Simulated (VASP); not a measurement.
# Ni (Fm-3m) in VASP: a series of runs, part 2 of 2

VASP 6.6.1. The steps go on from the part before.

### 5 Single point, HSE06

This run uses another cell than the first one, of 10.59 Å³/atom.

POSCAR reads:

```
Ni
1.0
    0.0000000000      1.7432211216      1.7432211216
    1.7432211216      0.0000000000      1.7432211216
    1.7432211216      1.7432211216      0.0000000000
Ni
1
Direct
    0.0000000000      0.0000000000      0.0000000000
```

INCAR.step1 reads:

```
PREC = Accurate
ENCUT = 520
EDIFF = 1E-5
ISMEAR = -1
SIGMA = 0.1
LREAL = F
LASPH = T
NELM = 80
ALGO = Normal
ISIF = 2
LWAVE = T
LCHARG = F
NBANDS = 11
GGA = PE
```

INCAR.step2 reads:

```
PREC = Accurate
ENCUT = 520
EDIFF = 1E-7
ISMEAR = -1
SIGMA = 0.1
LREAL = F
LASPH = T
NELM = 80
ALGO = Normal
ISIF = 2
LWAVE = F
LCHARG = F
GGA = PE
LHFCALC = T
HFSCREEN = 0.2079
PRECFOCK = Normal
NBANDS = 11
ISTART = 1
```

KPOINTS reads:

```
Automatic mesh
0
Gamma
  6 6 6
```

The run is started by

```console
cat potpaw_PBE.64/Ni/POTCAR > POTCAR
cp INCAR.step1 INCAR
mpirun -np 1 vasp_std > vasp.out
cp INCAR.step2 INCAR
mpirun -np 1 vasp_std > vasp.out
```

Run time: 5.2 min. Hardware: 1 thread of AMD EPYC 7R13 (Zen 3), shared host; peak memory 0.19 GiB.

Results (log left out):

| Item | Value |
| --- | --- |
| Free energy | -6.0534 eV |
| Pressure | -2.3 GPa |
| Band gap on the k mesh | zero (bands 5 and 6 overlap by 2.12 eV) |

Levels at points of the mesh, in eV from the Fermi level:
| k point | band 2 | band 3 | band 4 | band 5 | band 6 | band 7 | band 8 | band 9 |
| --- | --- | --- | --- | --- | --- | --- | --- | --- |
| (0.00, 0.00, 0.00) | -2.39 | -2.39 | -2.39 | -1.63 | -1.63 | 25.92 | 30.36 | 30.36 |
| (0.50, 0.00, 0.00) | -2.72 | -2.72 | -0.16 | -0.16 | 0.53 | 7.89 | 24.33 | 27.65 |
| (0.50, 0.50, 0.00) | -4.48 | -0.73 | 0.49 | 0.49 | 3.66 | 11.41 | 17.15 | 17.15 |

Caveat: the k points lie up to 0.52 Å⁻¹ apart, too coarse for converged energies and pressures of a metal; the PAW data sets were made with another functional, which shifts forces and pressure a little; the run has no spin polarisation.

### 6 Single point, HSE06

This run uses another cell than the first one, of 10.59 Å³/atom.

POSCAR is that of step 5.

INCAR.step1 reads:

```
SYSTEM = Ni
ALGO = Normal ; EDIFF = 1E-5
ENCUT = 520 ; GGA = PE
ISIF = 2 ; ISMEAR = -1
LASPH = .TRUE. ; LCHARG = .FALSE.
LREAL = .FALSE. ; LWAVE = .TRUE.
NBANDS = 11 ; NELM = 100
PREC = Accurate ; SIGMA = 0.1
```

INCAR.step2 reads:

```
SYSTEM = Ni
ALGO = Normal ; EDIFF = 1E-6
ENCUT = 520 ; GGA = PE
HFSCREEN = 0.2079 ; ISIF = 2
ISMEAR = -1 ; ISTART = 1
LASPH = .TRUE. ; LCHARG = .FALSE.
LHFCALC = .TRUE. ; LREAL = .FALSE.
LWAVE = .FALSE. ; NBANDS = 11
NELM = 100 ; PREC = Accurate
PRECFOCK = Normal ; SIGMA = 0.1
```

KPOINTS reads:

```
k-points
0
G
  6 6 6
  0 0 0
```

Potentials or basis: VASP PAW PBE potentials, release 64 (Ni).

The run is started by

```console
cat potpaw_PBE.64/Ni/POTCAR > POTCAR
cp INCAR.step1 INCAR
mpirun -np 1 vasp_std > vasp.out
cp INCAR.step2 INCAR
mpirun -np 1 vasp_std > vasp.out
```

Run time: 4.2 min. Hardware: 1 thread of AMD EPYC 7R13 (Zen 3), shared host; peak memory 0.19 GiB.

It converged, with:

```yaml
Free_energy: -6.0534 eV
Pressure: -2.6 GPa
Band_gap_on_the_k_mesh: zero (bands 5 and 6 overlap by 2.12 eV)
```

Levels at points of the mesh, in eV from the Fermi level:
| k point | band 3 | band 4 | band 5 | band 6 | band 7 | band 8 |
| --- | --- | --- | --- | --- | --- | --- |
| (0.00, 0.00, 0.00) | -2.39 | -2.39 | -1.63 | -1.63 | 25.92 | 30.36 |
| (0.50, 0.00, 0.00) | -2.72 | -0.16 | -0.16 | 0.53 | 7.89 | 24.33 |
| (0.50, 0.50, 0.00) | -0.73 | 0.49 | 0.49 | 3.66 | 11.41 | 17.15 |

Caveat: the k points lie up to 0.52 Å⁻¹ apart, too coarse for converged energies and pressures of a metal; the PAW data sets were made with another functional, which shifts forces and pressure a little; the run has no spin polarisation.

### 7 Single point, HSE06

This run uses another cell than the first one, of 10.92 Å³/atom.

POSCAR reads:

```
Ni
1.0
    0.0000000000      1.7608306076      1.7608306076
    1.7608306076      0.0000000000      1.7608306076
    1.7608306076      1.7608306076      0.0000000000
Ni
1
Direct
    0.0000000000      0.0000000000      0.0000000000
```

INCAR.step1 reads:

```
SYSTEM = Ni
  ALGO = Normal
  EDIFF = 1E-5
  ENCUT = 520
  GGA = PE
  ISIF = 2
  ISMEAR = -1
  LASPH = .True.
  LCHARG = .False.
  LREAL = .False.
  LWAVE = .True.
  NBANDS = 11
  NELM = 80
  PREC = Accurate
  SIGMA = 0.1
```

INCAR.step2 reads:

```
SYSTEM = Ni
  ALGO = Normal
  EDIFF = 1E-6
  ENCUT = 520
  GGA = PE
  HFSCREEN = 0.2079
  ISIF = 2
  ISMEAR = -1
  ISTART = 1
  LASPH = .True.
  LCHARG = .False.
  LHFCALC = .True.
  LREAL = .False.
  LWAVE = .False.
  NBANDS = 11
  NELM = 80
  PREC = Accurate
  PRECFOCK = Normal
  SIGMA = 0.1
```

KPOINTS reads:

```
k-points
0
Gamma
  6 6 6
  0 0 0
```

The run is started by

```console
cat potpaw_PBE.64/Ni/POTCAR > POTCAR
cp INCAR.step1 INCAR
mpirun -np 1 vasp_std > vasp.out
cp INCAR.step2 INCAR
mpirun -np 1 vasp_std > vasp.out
```

Run time: 4.5 min. Hardware: 1 thread of AMD EPYC 7R13 (Zen 3), shared host; peak memory 0.2 GiB.

It converged, with:

| Property | Result |
| --- | --- |
| Free energy | -6.0431 eV |
| Pressure | -8.0 GPa |
| Band gap on the k mesh | zero (bands 5 and 6 overlap by 2.06 eV) |

Levels at points of the mesh, in eV from the Fermi level:
```
           k point  band 1  band 2  band 3  band 4  band 5  band 6  band 7  band 8  band 9  band 10
(0.00, 0.00, 0.00)   -9.21   -2.29   -2.29   -2.29   -1.59   -1.59   25.63   29.85   29.85    29.85
(0.50, 0.00, 0.00)   -4.92   -2.63   -2.63   -0.17   -0.17    0.59    7.66   24.07   27.10    27.10
(0.50, 0.50, 0.00)   -5.19   -4.29   -0.74    0.48    0.48    3.64   11.13   16.85   16.85    22.15
```

Caveat: the k points lie up to 0.52 Å⁻¹ apart, too coarse for converged energies and pressures of a metal; the PAW data sets were made with another functional, which shifts forces and pressure a little; the run has no spin polarisation.

### 8 The runs side by side

```tsv
cell	gap on the mesh (eV)	pressure (GPa)
a = 2.414 Å, angles 60.0°, 1 atom	none	12.4
a = 2.440 Å, angles 60.0°, 1 atom	none	4.3
a = 2.465 Å, angles 60.0°, 1 atom	none	-2.6
a = 2.490 Å, angles 60.0°, 1 atom	none	-8.0
```

Alike in all rows: task single point; level HSE06; potentials or basis VASP PAW PBE potentials, release 64 (Ni); no spin polarisation; k mesh 6 × 6 × 6; cutoff (eV) 520; smearing fermi-dirac 0.1 eV.

Caveats: all runs use coarse meshes; the PAW data sets were made with another functional, which shifts forces and pressure a little; the run has no spin polarisation.

Total energies depend on the potentials used, so only differences within one code and one set of settings carry meaning.
